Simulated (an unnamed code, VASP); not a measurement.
# One calculation of GaN, two programs

INCAR

```
PREC = Accurate
ENCUT = 520
EDIFF = 1E-7
ISMEAR = 0
SIGMA = 0.05
LREAL = Auto
LASPH = True
NELM = 100
ALGO = Normal
ISIF = 2
LWAVE = False
LCHARG = False
GGA = PE
NBANDS = 86
```

Contents of KPOINTS:

```
Automatic mesh
0
Gamma
  8 5 3
```

File POSCAR:

```
GaN
1.0
    1.6092144556     -2.7872411973      0.0000000000
    0.0000000000      0.0000000000     -5.2430304416
   10.1380510700      4.7383100355      0.0000000000
Ga N
8 8
Direct
    0.2500000000      0.0008683130      0.8333333333
    0.9750000000      0.0008683130      0.0833333333
    0.4000000000      0.0008683130      0.3333333333
   -0.1750000000      0.0008683130      0.5833333333
    0.7250000000      0.5008683130      0.9166666667
    0.4500000000      0.5008683130      0.1666666667
    0.8750000000      0.5008683130      0.4166666667
    0.3000000000      0.5008683130      0.6666666667
    0.2500000000      0.6241316870      0.8333333333
    0.9750000000      0.6241316870      0.0833333333
    0.4000000000      0.6241316870      0.3333333333
   -0.1750000000      0.6241316870      0.5833333333
    0.7250000000      0.1241316870      0.9166666667
    0.4500000000      0.1241316870      0.1666666667
    0.8750000000      0.1241316870      0.4166666667
    0.3000000000      0.1241316870      0.6666666667
```

Input for the unnamed code:

```yaml
crystal:
  lattice:
    - [1.6092144556, -2.7872411973, 0.0]
    - [0.0, 0.0, -5.2430304416]
    - [10.13805107, 4.7383100355, 0.0]
  atoms:
    - { symbol: Ga, position: [0.25, 0.000868313, 0.8333333333] }
    - { symbol: Ga, position: [0.975, 0.000868313, 0.0833333333] }
    - { symbol: Ga, position: [0.4, 0.000868313, 0.3333333333] }
    - { symbol: Ga, position: [-0.175, 0.000868313, 0.5833333333] }
    - { symbol: Ga, position: [0.725, 0.500868313, 0.9166666667] }
    - { symbol: Ga, position: [0.45, 0.500868313, 0.1666666667] }
    - { symbol: Ga, position: [0.875, 0.500868313, 0.4166666667] }
    - { symbol: Ga, position: [0.3, 0.500868313, 0.6666666667] }
    - { symbol: "N", position: [0.25, 0.624131687, 0.8333333333] }
    - { symbol: "N", position: [0.975, 0.624131687, 0.0833333333] }
    - { symbol: "N", position: [0.4, 0.624131687, 0.3333333333] }
    - { symbol: "N", position: [-0.175, 0.624131687, 0.5833333333] }
    - { symbol: "N", position: [0.725, 0.124131687, 0.9166666667] }
    - { symbol: "N", position: [0.45, 0.124131687, 0.1666666667] }
    - { symbol: "N", position: [0.875, 0.124131687, 0.4166666667] }
    - { symbol: "N", position: [0.3, 0.124131687, 0.6666666667] }
basis:
  ecutwfc: 420
kpoints:
  mp_grid: { grid: [8, 5, 3] }
hamiltonian:
  xc: pbe
scf:
  occupations: { method: gaussian, width: 0.05 }
output:
  forces: true
  stress: true
  eigenvalues: true
```

Alike in both runs: task single point; functional PBE; k mesh 8 × 5 × 3; occupations gaussian, width 0.05 eV; no spin polarisation.

```csv
,VASP,unnamed code
version,VASP 6.6.1,unnamed code
potentials or method,"VASP PAW PBE potentials, release 64 (Ga_d, N), cutoff 520 eV","scalar-relativistic, plane waves, PAW"
valence electrons in the cell,144,144
```

The unnamed code gave:

```
gap on the k mesh at the Fermi level (eV)                     : 1.19
least direct gap on the mesh (eV)                             : 1.19
pressure (GPa)                                                : -0.9
traceless stress, the component that is largest in VASP (GPa) : 5.34
rms of the force components (eV/Å)                            : 0.331
```

Problem. What did VASP give for the same quantities?

Solution. gap on the k mesh at the Fermi level (eV): 1.19; least direct gap on the mesh (eV): 1.19; pressure (GPa): -0.8; traceless stress, the component that is largest in VASP (GPa): 5.35; rms of the force components (eV/Å): 0.330.

Atom by atom the forces differ by 0.003 eV/Å (rms over components). With one functional, cell and mesh, what is left measures potentials, basis and numerics.

Time and hardware:

|  | unnamed code | VASP |
| --- | --- | --- |
| wall time | 37 s | not given |
| run on | 2 threads | 1 core |
| processor | Arm Neoverse V1 | Intel Xeon Platinum 8259CL (Skylake/Cascade Lake) |
| launch command | `dft run input.yaml --threads 2 --pin off --max-ram 5120MiB --backend cpu --events-out ev --progress --plain --runs-dir out` | `mpirun -np 1 vasp_std > vasp.out` |

Each run was timed once on a shared host, so it is rough. A run may also have computed things that aren't shown. The unnamed code was a development build.
